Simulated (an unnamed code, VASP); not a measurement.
# Two plane-wave programs on Si3S2

```xyz
5
Lattice="3.9486 -0.0035 -0.0055 1.4995 4.9646 -0.0031 1.3981 0.9352 4.8960" Properties=species:S:1:pos:R:3 pbc="T T T"
Si    0.0000    0.0000    0.0000
Si    3.4622    3.9837    1.1704
Si    3.3841    1.9126    3.7170
S     3.7387    4.1337    3.4209
S     3.1075    1.7626    1.4665
```

Change from the starting cell: the structure that the rattled anti-A-type sesquioxide type (P-3m1, No. 164) fell into.

Alike in both runs: functional PBE; k mesh 10 × 8 × 8; occupations gaussian, width 0.1 eV; no spin polarisation.

The unnamed code relaxed the structure, and its values are those at the end. VASP's run is a single point on that final structure, the one shown.

|  | VASP | unnamed code |
| --- | --- | --- |
| version | VASP 6.6.1 | unnamed code |
| potentials or method | VASP PAW PBE potentials, release 64 (Si, S) | scalar-relativistic, plane waves, PAW |
| plane-wave cutoff (eV) | 520 | 420 |
| valence electrons in the cell | 24 | 24 |

|  | VASP | unnamed code | unnamed code less VASP |
| --- | --- | --- | --- |
| gap on the k mesh at the Fermi level (eV) | none | none | - |
| pressure (GPa) | -0.1 | 0.0 | +0.11 |
| rms of the force components (eV/Å) | 0.015 | 0.002 | -0.0128 |

A gap of «none» marks a metal or a gap that the smearing closes.
